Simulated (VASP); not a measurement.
# Re2Sb (I4/mmm) in VASP: single point with PBE

Aim: the single point of Re2Sb with PBE.

Everything below comes from runs of VASP 6.6.1. Logs are shortened: lines on timing, memory, paths and dates and some standing lists are left out, and cuts for length are marked.

**1. The cell of the first run**

The structure is tetragonal, space group I4/mmm (No. 139). Conventional cell: a = 4.264 Å, b = 4.264 Å, c = 14.431 Å, α = 90.00°, β = 90.00°, γ = 90.00°. Within 3.8 Å of Re (site symmetry mmm) lie 4 Sb at 2.90 Å and 8 Re at 3.02 to 3.31 Å. Re (site symmetry 4mm) has 5 Sb at 2.73 to 3.07 Å and 8 Re at 3.31 to 3.71 Å within 3.8 Å. Within 3.6 Å of Sb (site symmetry 4mm) lie 9 Re at 2.73 to 3.07 Å.

**2. Single point, PBE**

POSCAR

```
Re2Sb
1.0
    0.0000000000      4.2644746900      0.0000000000
    4.2644746900      0.0000000000      0.0000000000
    2.1322373400      2.1322373400     -7.2155234100
Re Sb
4 2
Direct
    0.5000000000      0.0000000000      0.0000000000
    0.0000000000      0.5000000000      0.0000000000
    0.3250000000      0.3250000000      0.3500000000
    0.6750000000      0.6750000000      0.6500000000
    0.1360000000      0.1360000000      0.7280000000
    0.8640000000      0.8640000000      0.2720000000
```

INCAR.step1

```
  PREC = Accurate
  ENCUT = 520
  EDIFF = 1E-6
  ISMEAR = -1
  SIGMA = 0.1
  LREAL = False
  LASPH = True
  NELM = 100
  ALGO = Normal
  ISIF = 2
  LWAVE = False
  LCHARG = True
  LMAXMIX = 4
  GGA = PE
  NBANDS = 28
```

KPOINTS.step1

```
Automatic mesh
0
Gamma
  8 8 8
```

INCAR.step2

```
  PREC = Accurate
  ENCUT = 520
  EDIFF = 1E-6
  ISMEAR = -5
  SIGMA = 0.1
  LREAL = False
  LASPH = True
  NELM = 100
  ALGO = Normal
  ISIF = 2
  LWAVE = False
  LCHARG = False
  LMAXMIX = 4
  GGA = PE
  LORBIT = 11
  NBANDS = 28
  NEDOS = 2001
  ICHARG = 11
```

KPOINTS.step2

```
Automatic mesh
0
Gamma
  12 12 12
```

Potentials or basis: VASP PAW PBE potentials, release 64 (Re, Sb).

On the command line:

```sh
> cat potpaw_PBE.64/Re/POTCAR potpaw_PBE.64/Sb/POTCAR > POTCAR
> cp INCAR.step1 INCAR
> cp KPOINTS.step1 KPOINTS
> mpirun -np 1 vasp_std > vasp.out
> cp INCAR.step2 INCAR
> cp KPOINTS.step2 KPOINTS
> mpirun -np 1 vasp_std > vasp.out
```

OUTCAR:

```text
PREC = Accurate
   ENCUT = 520
   EDIFF = 1E-6
   ISMEAR = -5
   LREAL = False
   LASPH = True
   NELM = 100
   ISIF = 2
   GGA = PE
   LORBIT = 11
   ICHARG = 11

 ion  position               nearest neighbor table
   1  0.500  0.000  0.000-   5 2.90   6 2.90   5 2.90   6 2.90   2 3.02   2 3.02   2 3.02   2 3.02
                             3 3.31   4 3.31   3 3.31   4 3.31
   2  0.000  0.500  0.000-   5 2.90   6 2.90   5 2.90   6 2.90   1 3.02   1 3.02   1 3.02   1 3.02
                             3 3.31   4 3.31   3 3.31   4 3.31
   3  0.325  0.325  0.350-   5 2.73   6 3.07   6 3.07   6 3.07   6 3.07   1 3.31   2 3.31   1 3.31
                             2 3.31
   4  0.675  0.675  0.650-   6 2.73   5 3.07   5 3.07   5 3.07   5 3.07   2 3.31   1 3.31   1 3.31
                             2 3.31
   5  0.136  0.136  0.728-   3 2.73   2 2.90   1 2.90   2 2.90   1 2.90   4 3.07   4 3.07   4 3.07
                             4 3.07
   6  0.864  0.864  0.272-   4 2.73   2 2.90   1 2.90   2 2.90   1 2.90   3 3.07   3 3.07   3 3.07
                             3 3.07

  LATTYP: Found a body centered tetragonal cell.
 ALAT       =     4.2644746900
 C/A-ratio  =     3.3840151177

  Lattice vectors:

 A1 = (  -2.1322373400,   2.1322373500,   7.2155234100)
 A2 = (   2.1322373500,  -2.1322373400,   7.2155234100)
 A3 = (   2.1322373400,   2.1322373400,  -7.2155234100)

Analysis of symmetry for initial positions (statically):
=====================================================================
 Subroutine PRICEL returns:
 Original cell was already a primitive cell.

 Routine SETGRP: Setting up the symmetry group for a
 body centered tetragonal supercell.

 Subroutine GETGRP returns: Found 16 space group operations
 (whereof 16 operations were pure point group operations)
 out of a pool of 16 trial point group operations.

The static configuration has the point symmetry D_4h.

Analysis of symmetry for dynamics (positions and initial velocities):
=====================================================================
 Subroutine PRICEL returns:
 Original cell was already a primitive cell.

 Routine SETGRP: Setting up the symmetry group for a
 body centered tetragonal supercell.

 Subroutine GETGRP returns: Found 16 space group operations
 (whereof 16 operations were pure point group operations)
 out of a pool of 16 trial point group operations.

The dynamic configuration has the point symmetry D_4h.

 Subroutine INISYM returns: Found 16 space group operations
 (whereof 16 operations are pure point group operations),
 and found     1 'primitive' translations

----------------------------------------------------------------------------------------

                                     Primitive cell

  volume of cell :     131.2197

  direct lattice vectors                    reciprocal lattice vectors
     0.000000000  4.264474690  0.000000000     0.000000000  0.234495471  0.069295042
     4.264474690  0.000000000  0.000000000     0.234495471  0.000000000  0.069295042
     2.132237340  2.132237340 -7.215523410     0.000000000  0.000000000 -0.138590085

  length of vectors
     4.264474690  4.264474690  7.820271749     0.244519792  0.244519792  0.138590085

  position of ions in fractional coordinates (direct lattice)
     0.500000000  0.000000000  0.000000000
     0.000000000  0.500000000  0.000000000
     0.325000000  0.325000000  0.350000000
     0.675000000  0.675000000  0.650000000
     0.136000000  0.136000000  0.728000000
     0.864000000  0.864000000  0.272000000

  ion indices of the primitive-cell ions
   primitive index   ion index
                 1           1
                 2           2
                 3           3
                 4           4
                 5           5
                 6           6

----------------------------------------------------------------------------------------

 KPOINTS: Automatic mesh

Automatic generation of k-mesh.
 Grid dimensions read from file:
 generate k-points for:   12   12   12

 Generating k-lattice:

  Cartesian coordinates                     Fractional coordinates (reciprocal lattice)
     0.000000000  0.019541289  0.005774587     0.083333333  0.000000000  0.000000000
     0.019541289  0.000000000  0.005774587     0.000000000  0.083333333  0.000000000
     0.000000000  0.000000000 -0.011549174     0.000000000  0.000000000  0.083333333

  Length of vectors
     0.020376649  0.020376649  0.011549174

  Shift w.r.t. Gamma in fractional coordinates (k-lattice)
     0.000000000  0.000000000  0.000000000

 TETIRR: Found   4878 inequivalent tetrahedra from    10368

 Subroutine IBZKPT returns following result:
 ===========================================

 Found    163 irreducible k-points:

 Following reciprocal coordinates:
            Coordinates               Weight
  0.000000  0.000000  0.000000      1.000000
  0.083333  0.000000  0.000000      8.000000
  0.166667  0.000000  0.000000      8.000000
  0.250000  0.000000  0.000000      8.000000
  0.333333  0.000000  0.000000      8.000000
  0.416667  0.000000  0.000000      8.000000
[... 16 lines left out ...]
  0.500000  0.166667 -0.000000     16.000000
 -0.416667  0.166667 -0.000000     16.000000
 [... further k-points ...]
   k-points           NKPTS =    163   k-points in BZ     NKDIM =    163   number of bands    NBANDS=     28
   number of dos      NEDOS =   2001   number of ions     NIONS =      6
   total plane-waves  NPLWV =  61440
   dimension x,y,z NGX =    32 NGY =   32 NGZ =   60
   dimension x,y,z NGXF=    64 NGYF=   64 NGZF=  120
   ions per type =               4   2
   NGX,Y,Z   is equivalent  to a cutoff of  12.47, 12.47, 12.75 a.u.
   NGXF,Y,Z  is equivalent  to a cutoff of  24.95, 24.95, 25.51 a.u.
 SYSTEM =  unknown system
   PREC   = accura    normal or accurate (medium, high low for compatibility)
   ISTART =      0    job   : 0-new  1-cont  2-samecut
   ICHARG =     11    charge: 1-file 2-atom 10-const
   ISPIN  =      1    spin polarized calculation?
   LNONCOLLINEAR =      F non collinear calculations
   LSORBIT =      F    spin-orbit coupling
   LASPH  =      T    aspherical Exc in radial PAW
   ENCUT  =  520.0 eV  38.22 Ry    6.18 a.u.   7.93  7.93 14.54*2*pi/ulx,y,z
   NELM   =    100;   NELMIN=  2; NELMDL=  0     # of ELM steps
   EDIFF  = 0.1E-05   stopping-criterion for ELM
   LREAL  =      F    real-space projection
   EDIFFG = 0.1E-04   stopping-criterion for IOM
   NSW    =      0    number of steps for IOM
   IBRION =     -1    ionic relax: 0-MD 1-quasi-New 2-CG
   NFREE  =      0    steps in history (QN), initial steepest desc. (CG)
   ISIF   =      2    stress and relaxation
   ISYM   =      2    0-nonsym 1-usesym 2-fastsym
   POTIM  = 0.5000    time-step for ionic-motion
   TEBEG  =    0.0;   TEEND  =   0.0 temperature during run
   PSTRESS=    0.0 pullay stress
   NELECT =      38.0000    total number of electrons
   NUPDOWN=      -1.0000    fix difference up-down
   EMIN   =  10.00;   EMAX   =-10.00  energy-range for DOS
   EFERMI =   0.00;   METHOD = LEGACY
   ISMEAR =    -5;   SIGMA  =   0.10  broadening in eV -4-tet -1-fermi 0-gaus
   EFERMI_NEDOS =   21; number of points for ismear=-14 and -15
   IALGO  =     38    algorithm
   IMIX   =      4    mixing-type and parameters
     AMIX     =   0.40;   BMIX     =  1.00
     AMIX_MAG =   1.60;   BMIX_MAG =  1.00
  volume/ion in A,a.u.               =      21.87       147.59
  Fermi-wavevector in a.u.,A,eV,Ry     =   1.083103  2.046768 15.961157  1.173112
  Thomas-Fermi vector in A             =   2.219161
   LORBIT       =     11    0 simple, 1 ext, 2 COOP (PROOUT), +10 PAW based schemes
   GGA     = PE    functional components
   LHFCALC =     F    Hartree Fock is set to
   AEXX    =    0.0000 exact exchange contribution
   IVDW    =     0    specifies the selected vdW correction
   LEPSILON=     F    determine dielectric tensor
   LRPA    =     F    only Hartree local field effects (RPA)
 non-spin polarized calculation
 Fermi weights with tetrahedron method with Bloechl corrections
  energy-cutoff  :      520.00
  volume of cell :      131.22
 maximum number of plane-waves:      3560

 number of electron      37.9999998 magnetization

 Free energy of the ion-electron system (eV)
  ---------------------------------------------------
  ext. energy  EPLUGINS =         0.00000000
  ---------------------------------------------------
  free energy    TOTEN  =       -49.27132927 eV

  energy without entropy =      -49.27132927  energy(sigma->0) =      -49.27132927

 E-fermi :   6.4400     XC(G=0): -11.3771

 val. band max:        6.4599835687   @ k =  -0.2500   0.1667   0.0000
 cond. band min:       6.4190421877   @ k =   0.5000   0.0833  -0.0000
 fundamental gap:     -0.0409413810
 Fermi energy:         6.4399921225

 k-point     1 :       0.0000    0.0000    0.0000
  band No.  band energies     occupation
      1      -5.0513      2.00000
      2      -3.4278      2.00000
      3      -0.0576      2.00000
      4       2.2196      2.00000
      5       2.6995      2.00000
      6       2.6995      2.00000
[... 20 lines left out ...]
     27       8.6641      0.00000
     28       8.6692      0.00000

 k-point     2 :       0.0833    0.0000    0.0000
  band No.  band energies     occupation
      1      -4.9940      2.00000
      2      -3.4193      2.00000
      3       0.0163      2.00000
      4       2.2301      2.00000
      5       2.5959      2.00000
      6       2.7075      2.00000
[... 20 lines left out ...]
     27       8.7530      0.00000
     28       8.9747      0.00000

 k-point     3 :       0.1667    0.0000    0.0000
  band No.  band energies     occupation
      1      -4.8275      2.00000
      2      -3.3945      2.00000
      3       0.2213      2.00000
      4       2.1226      2.00000
      5       2.3165      2.00000
      6       2.7230      2.00000
[... 20 lines left out ...]
     27       8.8643      0.00000
     28       9.1086      0.00000

 k-point     4 :       0.2500    0.0000    0.0000
  band No.  band energies     occupation
      1      -4.5699      2.00000
      2      -3.3579      2.00000
      3       0.4929      2.00000
      4       1.5836      2.00000
      5       1.9988      2.00000
      6       2.7270      2.00000
[... 578 lines left out ...]
     27       8.7989      0.00000
     28       8.9644      0.00000

 k-point    23 :       0.5000    0.1667   -0.0000
  band No.  band energies     occupation
      1      -3.7170      2.00000
      2      -3.3348      2.00000
      3       0.2924      2.00000
      4       0.9611      2.00000
      5       1.9604      2.00000
      6       2.6183      2.00000
[... 20 lines left out ...]
     27       8.8117      0.00000
     28       9.3181      0.00000

 k-point    24 :      -0.4167    0.1667   -0.0000
  band No.  band energies     occupation
      1      -3.8691      2.00000
      2      -3.2855      2.00000
      3       0.4984      2.00000
      4       1.0529      2.00000
      5       1.8449      2.00000
      6       2.5514      2.00000
[... 20 lines left out ...]
     27       8.8696      0.00000
     28       9.2035      0.00000

 [... further k-points ...]

------------------------ aborting loop because EDIFF is reached ----------------------------------------

  FORCE on cell =-STRESS in cart. coord.  units (eV):
  Direction    XX          YY          ZZ          XY          YZ          ZX
  --------------------------------------------------------------------------------------
  -------------------------------------------------------------------------------------
  Total      -21.9412605    -21.9412605    -27.4801045     -0.0000000     -0.0000000     -0.0000000
  in kB     -267.9003214   -267.9003214   -335.5289826     -0.0000000     -0.0000002     -0.0000002
  external PRESSURE =    -290.4432085 kB  Pullay stress =       0.0000000 kB

 VOLUME and BASIS-vectors are now :
 -----------------------------------------------------------------------------
  energy-cutoff  :      520.00
  volume of cell :      131.22
      direct lattice vectors                 reciprocal lattice vectors
     0.000000000  4.264474690  0.000000000     0.000000000  0.234495471  0.069295042
     4.264474690  0.000000000  0.000000000     0.234495471  0.000000000  0.069295042
     2.132237340  2.132237340 -7.215523410     0.000000000  0.000000000 -0.138590085

 POSITION                                       TOTAL-FORCE (eV/Angst)
 -----------------------------------------------------------------------------------
      0.00000      2.13224      0.00000         0.000000      0.000000      0.000000
      2.13224      0.00000      0.00000         0.000000      0.000000      0.000000
      2.13224      2.13224     -2.52543         0.000000      0.000000      1.417568
      4.26447      4.26447     -4.69009        -0.000000     -0.000000     -1.417568
      2.13224      2.13224     -5.25290         0.000000      0.000000      0.175611
      4.26447      4.26447     -1.96262        -0.000000     -0.000000     -0.175611
 -----------------------------------------------------------------------------------
    total drift:                                0.000000      0.000000      0.000000

  FREE ENERGIE OF THE ION-ELECTRON SYSTEM (eV)
  ---------------------------------------------------
  free  energy   TOTEN  =       -49.2713292680 eV

  energy  without entropy=      -49.2713292680  energy(sigma->0) =      -49.27132927

 total charge

# of ion       s       p       d       tot
------------------------------------------
    1        0.449   0.375   4.622   5.446
    2        0.449   0.375   4.622   5.446
    3        0.388   0.253   4.706   5.347
    4        0.388   0.253   4.706   5.347
    5        1.067   1.190   0.102   2.359
    6        1.067   1.190   0.102   2.359
--------------------------------------------------
tot          3.809   3.636  18.859  26.304
```

Run time: 6 min. Hardware: 1 thread of Intel Xeon 6975P-C (Granite Rapids), shared host; peak memory 0.61 GiB.

What came out:

- Valence electrons inside the program's atomic spheres: Re 5.45, 5.35 (each value once); Sb 2.36

Levels at points of the mesh, in eV from the Fermi level:
```csv
k point,band 17,band 18,band 19,band 20,band 21,band 22
"(0.00, 0.00, 0.00)",-0.31,-0.30,0.45,0.45,0.86,0.89
"(0.50, 0.00, 0.00)",-0.76,-0.40,-0.13,-0.07,0.05,0.24
"(0.50, 0.50, 0.00)",-0.53,-0.30,-0.29,0.06,0.16,0.93
"(0.00, 0.00, 0.50)",-0.68,-0.43,-0.43,-0.17,0.33,0.95
```

Caveat: spin-orbit coupling is left out, which moves the levels of the heavy elements.
